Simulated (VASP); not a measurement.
Wanted: the native input for a VASP 6.6.1 run.

- Task: single point
- Functional: LDA
- Potentials or basis: VASP PAW LDA potentials, release 64 (Sr_sv, Sb, Pt)
- Cutoff: 500 eV
- k mesh: 12 × 12 × 8
- Occupations: gaussian, width 0.05 eV
- Spin: no spin polarisation
- Dipole correction: no
- Further INCAR settings: ALGO = Normal; EDIFF = 1e-06; NBANDS = 20

The structure of SrSbPt lies in POSCAR:

```
SrSbPt
1.0
    4.5071737100      0.0000000000      0.0000000000
   -2.2535868600      3.9033269400      0.0000000000
    0.0000000000      0.0000000000      4.6399805300
Sr Sb Pt
1 1 1
Direct
    0.0000000000      0.0000000000      0.0000000000
    0.6666666700      0.3333333300      0.5000000000
    0.3333333300      0.6666666700      0.5000000000
```

These files were run (other wordings do the same):

INCAR

```
  PREC = Accurate
  ENCUT = 500
  EDIFF = 1E-6
  ISMEAR = 0
  SIGMA = 0.05
  LREAL = False
  LASPH = True
  NELM = 120
  ALGO = Normal
  ISIF = 2
  LWAVE = False
  LCHARG = False
  NBANDS = 20
  GGA_COMPAT = False
```

KPOINTS

```
Automatic mesh
0
Gamma
  12 12 8
```

Potentials or basis: VASP PAW LDA potentials, release 64 (Sr_sv, Sb, Pt).

Run with:

```bash
$ cat potpaw_LDA.64/Sr_sv/POTCAR potpaw_LDA.64/Sb/POTCAR potpaw_LDA.64/Pt/POTCAR > POTCAR
$ mpirun -np 1 vasp_std > vasp.out
```

It gave:

The pressure is -3.5 GPa. The band gap on the k mesh is zero (an odd number of electrons rules out a gap without spin polarisation).

Caveat: the cell stands under tension; spin-orbit coupling is left out, which moves the levels of the heavy elements.

It took 2.2 min on 1 thread of Intel Xeon 8259CL (shared host), peak memory 0.3 GiB.
